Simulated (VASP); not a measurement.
Runs of VASP 6.6.1 on La. The structure is that of space group Pm-3m (No. 221), or close to it. The cells are those of the table. This isn't the form of La at room conditions, which is double hcp.

```csv
task,level,spin,cell,cutoff (eV),gap on the mesh (eV),pressure (GPa)
electric field gradients,PBE,off,"a = 3.318 Å, 1 atom",400,none,0.0
electric field gradients,r2SCAN,off,"a = 3.318 Å, 1 atom",440,none,-0.6
single point,PBE,"non-collinear, zero start, SOC","a = 3.318 Å, 1 atom",500,-,0.0
single point,PBE,off,"a = 3.318 Å, 1 atom",500,none,0.0
single point,PBEsol,off,"a = 3.318 Å, 1 atom",500,none,(a)
single point,PBEsol,off,"a = 3.361 Å, 1 atom",500,none,-2.8
```

Alike in all rows: potentials or basis VASP PAW PBE potentials, release 64 (La); k mesh 11 × 11 × 11; smearing fermi-dirac 0.05 eV.

**Question.** Estimate the missing entries.

**Answer.** (a) -2.1.

Caveats: spin-orbit coupling is left out, which moves the levels of the heavy elements (at least some runs); the PAW data sets were made with another functional, which shifts forces and pressure a little (at least some runs).

A k mesh can miss the band edges, and rows without SOC leave out spin-orbit coupling on La.

A gap of «none» marks levels without a gap at the run's occupations.

Cost: 6 timed runs behind this took 15 s to 1.8 min of wall time each (median 24 s), on one MPI rank of Intel Xeon (Emerald Rapids) or Intel Xeon 8481C. Of these: PBE single point, 15 s; PBEsol single point (2 runs), 19 to 25 s each; PBE single point with spin-orbit coupling, 67 s. Each time covers all that its run computed. The hosts were shared, so the times are rough.
